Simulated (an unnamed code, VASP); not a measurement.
# One calculation of Pb, two programs

```
Pb
1.0
    -3.07999    3.07999    1.68019
     3.07999   -3.07999    1.68019
     3.07999    3.07999   -1.68019
Pb
2
Direct
  0.00000 0.00000 0.00000
  0.75000 0.25000 0.50000
```

Alike in both runs: task single point; functional r2SCAN; k mesh 6 × 6 × 6; occupations gaussian, width 0.1 eV; no spin polarisation.

```csv
,VASP,unnamed code
version,VASP 6.6.1,unnamed code
potentials or method,"VASP PAW PBE potentials, release 64 (Pb_d)","scalar-relativistic, plane waves, PAW"
plane-wave cutoff (eV),550,500
valence electrons in the cell,28,28
```

|  | VASP | unnamed code | unnamed code less VASP |
| --- | --- | --- | --- |
| gap on the k mesh at the Fermi level (eV) | none | none | - |
| pressure (GPa) | 0.4 | 0.4 | -0.01 |
| traceless stress, the component that is largest in VASP (GPa) | -0.32 | -0.32 | -0.001 |

VASP's potentials were made for PBE, not for r2SCAN. A gap of «none» marks a metal or a gap that the smearing closes.

Spin-orbit coupling is off throughout.
